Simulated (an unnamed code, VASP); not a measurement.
## Two plane-wave programs on BaTiO3

File POSCAR:

```
BaTiO3
1.0
    3.9555757424      0.0000000000      0.0000000000
    0.0000000000      3.9555757424      0.0000000000
    0.0000000000      0.0000000000      4.0455878065
Ba Ti O
1 1 3
Direct
    0.5000000000      0.5000000000      0.5719993980
    0.0000000000      0.0000000000      0.0719993980
    0.0000000000      0.5000000000      0.0719993980
    0.5000000000      0.0000000000      0.0719993980
    0.0000000000      0.0000000000      0.5719993980
```

Contents of INCAR.step1:

```
PREC = Accurate
ENCUT = 660
ISMEAR = 0
SIGMA = 0.01
LREAL = F
LASPH = T
NELM = 120
NBANDS = 28
GGA = PE
ALGO = Normal
EDIFF = 1E-5
LWAVE = T
LCHARG = F
GGA_COMPAT = F
```

File INCAR.step2:

```
PREC = Accurate
ENCUT = 660
EDIFF = 1E-6
ISMEAR = 0
SIGMA = 0.01
LREAL = F
LASPH = T
NELM = 120
ALGO = Normal
ISIF = 2
LWAVE = F
LCHARG = F
METAGGA = R2SCAN
LMIXTAU = T
NBANDS = 28
ISTART = 1
GGA_COMPAT = F
```

Contents of KPOINTS:

```
Automatic mesh
0
Gamma
  8 8 8
```

Input for the unnamed code:

```yaml
crystal:
  lattice:
    - [3.9555757424, 0.0, 0.0]
    - [0.0, 3.9555757424, 0.0]
    - [0.0, 0.0, 4.0455878065]
  atoms:
    - { symbol: Ba, position: [0.5, 0.5, 0.571999398] }
    - { symbol: Ti, position: [0.0, 0.0, 0.071999398] }
    - { symbol: O, position: [0.0, 0.5, 0.071999398] }
    - { symbol: O, position: [0.5, 0.0, 0.071999398] }
    - { symbol: O, position: [0.0, 0.0, 0.571999398] }
basis:
  ecutwfc: 500
  xc_grid: 2
kpoints:
  mp_grid: { grid: [8, 8, 8] }
hamiltonian:
  xc: r2scan
  pseudopotentials: { kind: paw, paw: { folder: soft_1 } }
scf:
  occupations: { method: fixed }
output:
  forces: true
  stress: true
  eigenvalues: true
  polarization: {}
```

Change from the starting cell: polar distortion scaled by 0.00.

Alike in both runs: task single point; functional r2SCAN; k mesh 8 × 8 × 8; no spin polarisation.

|  | VASP | unnamed code |
| --- | --- | --- |
| version | VASP 6.6.1 | unnamed code |
| potentials or method | VASP PAW PBE potentials, release 64 (Ba_sv, Ti_sv, O) | scalar-relativistic, plane waves, PAW |
| plane-wave cutoff (eV) | 660 | 500 |
| occupations | gaussian, width 0.01 eV | fixed |
| valence electrons in the cell | 40 | 40 |

|  | VASP | unnamed code | unnamed code less VASP |
| --- | --- | --- | --- |
| gap on the k mesh at the Fermi level (eV) | 2.12 | 2.15 | +0.026 |
| least direct gap on the mesh (eV) | 2.29 | 2.27 | -0.020 |
| pressure (GPa) | 3.2 | 1.4 | -1.80 |
| traceless stress, the component that is largest in VASP (GPa) | -3.15 | -3.04 | +0.108 |

VASP's potentials were made for PBE, not for r2SCAN.

Spin-orbit coupling is off throughout.

Run times:

|  | unnamed code | VASP |
| --- | --- | --- |
| wall time | 5.3 s | not given |
| run on | 4 threads | 1 core |
| processor | Intel Xeon 6975P-C (Granite Rapids) | virtual AMD Turin |
| launch command | `dft run input.yaml --threads 4 --pin off --max-ram 10240MiB --backend cpu --events-out ev --progress --plain --runs-dir out` | `mpirun -np 1 vasp_std > vasp.out` |

Each time is that of a single run on a shared host, so it is rough. A run may also have computed things that aren't shown. The unnamed code was a development build.
